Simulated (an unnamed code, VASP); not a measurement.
# Two plane-wave programs on AlGa3N4

```
Al Ga N
1.0
     4.43087    0.13642    0.13642
     0.13642    4.43087    0.13642
     0.13642    0.13642    4.43087
Al Ga N
1 3 4
Direct
  0.00000 0.00000 0.00000
  0.50000 0.50000 0.00000
  0.50000 0.00000 0.50000
  0.00000 0.50000 0.50000
  0.75481 0.75481 0.24519
  0.75481 0.24519 0.75481
  0.24519 0.75481 0.75481
  0.24519 0.24519 0.24519
```

Alike in both runs: task single point; functional LDA; k mesh 6 × 6 × 6; occupations gaussian, width 0.05 eV; no spin polarisation.

```csv
,VASP,unnamed code
version,VASP 6.6.1,unnamed code
potentials or method,"VASP PAW LDA potentials, release 64 (Al, Ga_d, N)","scalar-relativistic, plane waves, PAW"
plane-wave cutoff (eV),520,520
valence electrons in the cell,62,62
```

The unnamed code gave:

| Item | Value |
| --- | --- |
| gap on the k mesh at the Fermi level (eV) | 2.15 |
| least direct gap on the mesh (eV) | 2.15 |
| pressure (GPa) | 2.3 |
| traceless stress, the component that is largest in VASP (GPa) | -11.88 |
| rms of the force components (eV/Å) | 0.363 |

Which values does VASP return?

gap on the k mesh at the Fermi level (eV): 2.16; least direct gap on the mesh (eV): 2.16; pressure (GPa): 3.3; traceless stress, the component that is largest in VASP (GPa): -12.08; rms of the force components (eV/Å): 0.386.

The unnamed code warns that its potentials were made for another functional, while VASP's fit it. LDA's correlation is that of Perdew and Zunger in VASP and of Perdew and Wang (1992) in the unnamed code. Atom by atom the forces differ by 0.025 eV/Å (rms over components).

Time and hardware:

|  | VASP | unnamed code |
| --- | --- | --- |
| wall time | not given | 7.2 s |
| run on | 1 core | 2 threads |
| processor | AMD EPYC 9R45 (Zen 5) | Arm Neoverse V2 |
| launch command | `mpirun -np 1 vasp_std > vasp.out` | `dft run input.yaml --threads 2 --pin off --max-ram 4096MiB --backend cpu --events-out ev --progress --plain --runs-dir out` |

Each run was timed once on a host shared with other jobs, which can slow it. A run may also have computed things that aren't shown. The unnamed code was a development build. These times show the scale of the cost.
